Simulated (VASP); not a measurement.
# As in VASP: a series of runs, part 2 of 3

VASP 6.6.1. Earlier steps stand in the parts before.

## 3. Electric field gradients, PBE (z stretched by +1.5 % at fixed volume)

INCAR reads:

```
  ALGO = Normal
  EDIFF = 1E-8
  ENCUT = 520
  GGA = PE
  ISIF = 2
  ISMEAR = -1
  LASPH = True
  LCHARG = False
  LEFG = True
  LREAL = False
  LWAVE = False
  NBANDS = 8
  NELM = 60
  PREC = Accurate
  SIGMA = 0.05
```

KPOINTS reads:

```
k-points
0
Gamma
  16 16 16
```

POSCAR reads:

```
As
1.0
   -1.6714935086      1.6714935086      1.7092427942
    1.6714935086     -1.6714935086      1.7092427942
    1.6714935086      1.6714935086     -1.7092427942
As
1
Direct
    0.0000000000      0.0000000000      0.0000000000
```

Potentials or basis: VASP PAW PBE potentials, release 64 (As).

On the command line:

```bash
$ cat potpaw_PBE.64/As/POTCAR > POTCAR
$ mpirun -np 1 vasp_std > vasp.out
```

OUTCAR:

```text
EDIFF = 1E-8
   ENCUT = 520
   GGA = PE
   ISIF = 2
   ISMEAR = -1
   LASPH = True
   LREAL = False
   NELM = 60
   PREC = Accurate

 ion  position               nearest neighbor table
   1  0.000  0.000  0.000-

  LATTYP: Found a body centered tetragonal cell.
 ALAT       =     3.3429870172
 C/A-ratio  =     1.0225841652

  Lattice vectors:

 A1 = (  -1.6714935086,   1.6714935086,   1.7092427942)
 A2 = (   1.6714935086,  -1.6714935086,   1.7092427942)
 A3 = (   1.6714935086,   1.6714935086,  -1.7092427942)

Analysis of symmetry for initial positions (statically):
=====================================================================
 Subroutine PRICEL returns:
 Original cell was already a primitive cell.

 Routine SETGRP: Setting up the symmetry group for a
 body centered tetragonal supercell.

 Subroutine GETGRP returns: Found 16 space group operations
 (whereof 16 operations were pure point group operations)
 out of a pool of 16 trial point group operations.

The static configuration has the point symmetry D_4h.

Analysis of symmetry for dynamics (positions and initial velocities):
=====================================================================
 Subroutine PRICEL returns:
 Original cell was already a primitive cell.

 Routine SETGRP: Setting up the symmetry group for a
 body centered tetragonal supercell.

 Subroutine GETGRP returns: Found 16 space group operations
 (whereof 16 operations were pure point group operations)
 out of a pool of 16 trial point group operations.

The dynamic configuration has the point symmetry D_4h.

 Subroutine INISYM returns: Found 16 space group operations
 (whereof 16 operations are pure point group operations),
 and found     1 'primitive' translations

----------------------------------------------------------------------------------------

                                     Primitive cell

  volume of cell :      19.1017

  direct lattice vectors                    reciprocal lattice vectors
    -1.671493509  1.671493509  1.709242794     0.000000000  0.299133677  0.292527195
     1.671493509 -1.671493509  1.709242794     0.299133677  0.000000000  0.292527195
     1.671493509  1.671493509 -1.709242794     0.299133677  0.299133677  0.000000000

  length of vectors
     2.917069082  2.917069082  2.917069082     0.418393495  0.418393495  0.423038904

  position of ions in fractional coordinates (direct lattice)
     0.000000000  0.000000000  0.000000000

  ion indices of the primitive-cell ions
   primitive index   ion index
                 1           1

----------------------------------------------------------------------------------------

 KPOINTS: k-points

Automatic generation of k-mesh.
 Grid dimensions read from file:
 generate k-points for:   16   16   16
[... 68 lines left out ...]
   IBRION =     -1    ionic relax: 0-MD 1-quasi-New 2-CG
   NFREE  =      0    steps in history (QN), initial steepest desc. (CG)
   ISIF   =      2    stress and relaxation
   ISYM   =      2    0-nonsym 1-usesym 2-fastsym
   POTIM  = 0.5000    time-step for ionic-motion
   TEBEG  =    0.0;   TEEND  =   0.0 temperature during run
   PSTRESS=    0.0 pullay stress
   NELECT =       5.0000    total number of electrons
   NUPDOWN=      -1.0000    fix difference up-down
   EMIN   =  10.00;   EMAX   =-10.00  energy-range for DOS
   EFERMI =   0.00;   METHOD = LEGACY
   ISMEAR =    -1;   SIGMA  =   0.05  broadening in eV -4-tet -1-fermi 0-gaus
   EFERMI_NEDOS =   21; number of points for ismear=-14 and -15
   IALGO  =     38    algorithm
   IMIX   =      4    mixing-type and parameters
     AMIX     =   0.40;   BMIX     =  1.00
     AMIX_MAG =   1.60;   BMIX_MAG =  1.00
  volume/ion in A,a.u.               =      19.10       128.90
  Fermi-wavevector in a.u.,A,eV,Ry     =   1.047226  1.978970 14.921271  1.096682
  Thomas-Fermi vector in A             =   2.182097
   LORBIT       =      0    0 simple, 1 ext, 2 COOP (PROOUT), +10 PAW based schemes
   GGA     = PE    functional components
   LHFCALC =     F    Hartree Fock is set to
   AEXX    =    0.0000 exact exchange contribution
   IVDW    =     0    specifies the selected vdW correction
   LEPSILON=     F    determine dielectric tensor
   LRPA    =     F    only Hartree local field effects (RPA)
 non-spin polarized calculation
  energy-cutoff  :      520.00
  volume of cell :       19.10
 maximum number of plane-waves:       539
 NGX is ok and might be reduce to    24
   NGX = 11   NGY = 11   NGZ = 11

 number of electron       5.0000000 magnetization

 Free energy of the ion-electron system (eV)
  ---------------------------------------------------
  ext. energy  EPLUGINS =         0.00000000
  ---------------------------------------------------
  free energy    TOTEN  =        -4.23366566 eV

  energy without entropy =       -4.22864066  energy(sigma->0) =       -4.23115316

 E-fermi :   6.3430     XC(G=0): -10.7579

 val. band max:        6.3389979068   @ k =  -0.3125   0.3125   0.2500
 cond. band min:       6.3531651387   @ k =  -0.2500   0.2500   0.1875
 fundamental gap:      0.0141672319
 Fermi energy:         6.3430152164

 k-point     1 :       0.0000    0.0000    0.0000
  band No.  band energies     occupation
      1      -8.6023      2.00000
      2      12.2484      0.00000
      3      12.3284      0.00000
      4      12.3284      0.00000
      5      19.3037      0.00000
      6      19.3037      0.00000
      7      19.7732      0.00000
      8      20.9535      0.00000
[... 243 lines left out ...]
 k-point    24 :      -0.0625    0.0625    0.0000
  band No.  band energies     occupation
      1      -8.5040      2.00000
      2      11.6759      0.00000
      3      11.9593      0.00000
      4      12.2529      0.00000
      5      18.8109      0.00000
      6      19.3282      0.00000
      7      19.7736      0.00000
      8      21.4057      0.00000

 [... further k-points ...]

------------------------ aborting loop because EDIFF is reached ----------------------------------------

  FORCE on cell =-STRESS in cart. coord.  units (eV):
  Direction    XX          YY          ZZ          XY          YZ          ZX
  --------------------------------------------------------------------------------------
  -------------------------------------------------------------------------------------
  Total        0.0391923      0.0391923     -0.0629910      0.0000000      0.0000000      0.0000000
  in kB        3.2872938      3.2872938     -5.2834297      0.0000000      0.0000000      0.0000000
  external PRESSURE =       0.4303859 kB  Pullay stress =       0.0000000 kB

 VOLUME and BASIS-vectors are now :
 -----------------------------------------------------------------------------
  energy-cutoff  :      520.00
  volume of cell :       19.10
      direct lattice vectors                 reciprocal lattice vectors
    -1.671493509  1.671493509  1.709242794     0.000000000  0.299133677  0.292527195
     1.671493509 -1.671493509  1.709242794     0.299133677  0.000000000  0.292527195
     1.671493509  1.671493509 -1.709242794     0.299133677  0.299133677  0.000000000

 POSITION                                       TOTAL-FORCE (eV/Angst)
 -----------------------------------------------------------------------------------
      0.00000      0.00000      0.00000         0.000000     -0.000000      0.000000
 -----------------------------------------------------------------------------------
    total drift:                                0.000000      0.000000      0.000000

  FREE ENERGIE OF THE ION-ELECTRON SYSTEM (eV)
  ---------------------------------------------------
  free  energy   TOTEN  =        -4.2336656646 eV

  energy  without entropy=       -4.2286406619  energy(sigma->0) =       -4.23115316

 Electric field gradients (V/A^2)
---------------------------------------------------------------------
 ion       V_xx      V_yy      V_zz      V_xy      V_xz      V_yz
---------------------------------------------------------------------
   1       0.476     0.476    -0.952    -0.000    -0.000    -0.000
---------------------------------------------------------------------

 Electric field gradients after diagonalization (V/A^2)
 (convention: |V_zz| > |V_xx| > |V_yy|)
----------------------------------------------------------------------
 ion       V_xx      V_yy      V_zz     asymmetry (V_yy - V_xx)/ V_zz
----------------------------------------------------------------------
   1       0.476     0.476    -0.952       0.000
----------------------------------------------------------------------

           NMR quadrupolar parameters

 Cq : quadrupolar parameter    Cq=e*Q*V_zz/h
 eta: asymmetry parameters     (V_yy - V_xx)/ V_zz
 Q  : nuclear electric quadrupole moment in mb (millibarn)
----------------------------------------------------------------------
 ion       Cq(MHz)       eta       Q (mb)
----------------------------------------------------------------------
   1      -0.002       0.000       1.000
----------------------------------------------------------------------
```

Wall time 26 s (1 thread of Intel Xeon Platinum 8259CL at 2.50GHz (Skylake/Cascade Lake), shared host); peak memory 0.17 GiB.

What came out:

| Item | Value |
| --- | --- |
| Free energy | -4.2337 eV |
| Pressure | 0.0 GPa |

Levels at points of the mesh, in eV from the Fermi level:
| k point | band 1 | band 2 | band 3 | band 4 | band 5 |
| --- | --- | --- | --- | --- | --- |
| (0.00, 0.00, 0.00) | -14.95 | 5.91 | 5.99 | 5.99 | 12.96 |
| (0.50, 0.00, 0.00) | -10.27 | -6.40 | 2.11 | 4.54 | 7.91 |
| (0.50, 0.50, 0.00) | -10.13 | -6.33 | 1.85 | 4.17 | 7.57 |
| (0.50, 0.50, 0.50) | -6.61 | -2.43 | -1.98 | -1.98 | 3.70 |

Electric field gradients, principal values (V/Å²):
| atom | least | middle | greatest (by size) |
| --- | --- | --- | --- |
| 1 As | 0.476 | 0.476 | -0.952 |

Caveat: without QUAD_EFG the Cq values of the log hold for a quadrupole moment of 1 mb, not for the nuclei.

## 4. Electric field gradients, PBE (volume scaled by 0.96)

INCAR reads:

```
SYSTEM = As
ALGO = Normal ; EDIFF = 1E-8
ENCUT = 520 ; GGA = PE
ISIF = 2 ; ISMEAR = -1
LASPH = .True. ; LCHARG = .False.
LEFG = .True. ; LREAL = .False.
LWAVE = .False. ; NBANDS = 8
NELM = 100 ; PREC = Accurate
SIGMA = 0.05
```

KPOINTS reads:

```
k-points
0
Gamma
  16 16 16
  0 0 0
```

POSCAR reads:

```
As
1.0
   -1.6612237308      1.6612237308      1.6612237308
    1.6612237308     -1.6612237308      1.6612237308
    1.6612237308      1.6612237308     -1.6612237308
As
1
Direct
    0.0000000000      0.0000000000      0.0000000000
```

Potentials or basis: VASP PAW PBE potentials, release 64 (As).

On the command line:

```bash
$ cat potpaw_PBE.64/As/POTCAR > POTCAR
$ mpirun -np 1 vasp_std > vasp.out
```

OUTCAR:

```text
SYSTEM = As
   EDIFF = 1E-8
   ENCUT = 520
   GGA = PE
   ISIF = 2
   ISMEAR = -1
   LASPH = .True.
   LREAL = .False.
   NELM = 100
   PREC = Accurate

 ion  position               nearest neighbor table
   1  0.000  0.000  0.000-

  LATTYP: Found a body centered cubic cell.
 ALAT       =     3.3224474616

  Lattice vectors:

 A1 = (  -1.6612237308,   1.6612237308,   1.6612237308)
 A2 = (   1.6612237308,  -1.6612237308,   1.6612237308)
 A3 = (   1.6612237308,   1.6612237308,  -1.6612237308)

Analysis of symmetry for initial positions (statically):
=====================================================================
 Subroutine PRICEL returns:
 Original cell was already a primitive cell.

 Routine SETGRP: Setting up the symmetry group for a
 body centered cubic supercell.

 Subroutine GETGRP returns: Found 48 space group operations
 (whereof 48 operations were pure point group operations)
 out of a pool of 48 trial point group operations.

The static configuration has the point symmetry O_h .

Analysis of symmetry for dynamics (positions and initial velocities):
=====================================================================
 Subroutine PRICEL returns:
 Original cell was already a primitive cell.

 Routine SETGRP: Setting up the symmetry group for a
 body centered cubic supercell.

 Subroutine GETGRP returns: Found 48 space group operations
 (whereof 48 operations were pure point group operations)
 out of a pool of 48 trial point group operations.

The dynamic configuration has the point symmetry O_h .

 Subroutine INISYM returns: Found 48 space group operations
 (whereof 48 operations are pure point group operations),
 and found     1 'primitive' translations
[... 153 lines left out ...]
      4      13.1160      0.00000
      5      20.1151      0.00000
      6      20.1151      0.00000
      7      20.1151      0.00000
      8      22.2053      0.00000
[... 243 lines left out ...]
 k-point    24 :       0.2500    0.1875    0.0000
  band No.  band energies     occupation
      1      -4.9377      2.00000
      2       3.6066      2.00000
      3       6.4541      1.99854
      4      10.4909      0.00000
      5      16.8709      0.00000
      6      18.8343      0.00000
      7      22.4375      0.00000
      8      24.8178      0.00000

 [... further k-points ...]

------------------------ aborting loop because EDIFF is reached ----------------------------------------

  FORCE on cell =-STRESS in cart. coord.  units (eV):
  Direction    XX          YY          ZZ          XY          YZ          ZX
  --------------------------------------------------------------------------------------
  -------------------------------------------------------------------------------------
  Total        0.4049763      0.4049763      0.4049763      0.0000000      0.0000000     -0.0000000
  in kB       35.3830944     35.3830944     35.3830944      0.0000000      0.0000000     -0.0000000
  external PRESSURE =      35.3830944 kB  Pullay stress =       0.0000000 kB

 VOLUME and BASIS-vectors are now :
 -----------------------------------------------------------------------------
  energy-cutoff  :      520.00
  volume of cell :       18.34
      direct lattice vectors                 reciprocal lattice vectors
    -1.661223731  1.661223731  1.661223731     0.000000000  0.300982938  0.300982938
     1.661223731 -1.661223731  1.661223731     0.300982938  0.000000000  0.300982938
     1.661223731  1.661223731 -1.661223731     0.300982938  0.300982938  0.000000000

 POSITION                                       TOTAL-FORCE (eV/Angst)
 -----------------------------------------------------------------------------------
      0.00000      0.00000      0.00000        -0.000000      0.000000     -0.000000
 -----------------------------------------------------------------------------------
    total drift:                                0.000000     -0.000000     -0.000000

  FREE ENERGIE OF THE ION-ELECTRON SYSTEM (eV)
  ---------------------------------------------------
  free  energy   TOTEN  =        -4.2262905066 eV

  energy  without entropy=       -4.2212340588  energy(sigma->0) =       -4.22376228

 Electric field gradients (V/A^2)
---------------------------------------------------------------------
 ion       V_xx      V_yy      V_zz      V_xy      V_xz      V_yz
---------------------------------------------------------------------
   1       0.000    -0.000    -0.000    -0.000    -0.000    -0.000
---------------------------------------------------------------------

 Electric field gradients after diagonalization (V/A^2)
 (convention: |V_zz| > |V_xx| > |V_yy|)
----------------------------------------------------------------------
 ion       V_xx      V_yy      V_zz     asymmetry (V_yy - V_xx)/ V_zz
----------------------------------------------------------------------
   1       0.000     0.000    -0.000       0.000
----------------------------------------------------------------------

           NMR quadrupolar parameters

 Cq : quadrupolar parameter    Cq=e*Q*V_zz/h
 eta: asymmetry parameters     (V_yy - V_xx)/ V_zz
 Q  : nuclear electric quadrupole moment in mb (millibarn)
----------------------------------------------------------------------
 ion       Cq(MHz)       eta       Q (mb)
----------------------------------------------------------------------
   1      -0.000       0.000       1.000
----------------------------------------------------------------------
```

OSZICAR:

```text
N       E                     dE             d eps       ncg     rms          rms(c)
DAV:   1     0.218159269408E+01    0.21816E+01   -0.21009E+03  2336   0.470E+02
DAV:   2    -0.417436985015E+01   -0.63560E+01   -0.60490E+01  3224   0.486E+01
DAV:   3    -0.422928917590E+01   -0.54919E-01   -0.54854E-01  2664   0.488E+00
DAV:   4    -0.422932204390E+01   -0.32868E-04   -0.32867E-04  3592   0.140E-01
DAV:   5    -0.422932205062E+01   -0.67209E-08   -0.61620E-08  2688   0.121E-03    0.200E+00
DAV:   6    -0.422714390939E+01    0.21781E-02   -0.18984E-03  2856   0.231E-01    0.117E+00
DAV:   7    -0.422627386002E+01    0.87005E-03   -0.37386E-03  2776   0.324E-01    0.448E-02
DAV:   8    -0.422629082534E+01   -0.16965E-04   -0.44204E-05  2840   0.495E-02    0.555E-03
DAV:   9    -0.422629088913E+01   -0.63796E-07   -0.31007E-07  3504   0.439E-03    0.317E-03
DAV:  10    -0.422629051575E+01    0.37339E-06   -0.80564E-08  2752   0.167E-03    0.148E-04
DAV:  11    -0.422629050508E+01    0.10669E-07   -0.10676E-09  2336   0.222E-04    0.709E-05
DAV:  12    -0.422629050655E+01   -0.14766E-08   -0.47213E-11  1464   0.571E-05
   1 F= -.42262905E+01 E0= -.42237623E+01  d E =-.505645E-02
```

Run time: 23 s. Hardware: 1 thread of Intel Xeon 8259CL, shared host; peak memory 0.15 GiB.

What came out:

* Free energy: -4.2263 eV
* Pressure: 3.5 GPa

Caveat: without QUAD_EFG the Cq values of the log hold for a quadrupole moment of 1 mb, not for the nuclei.

(Part 2 of 3 ends here.)
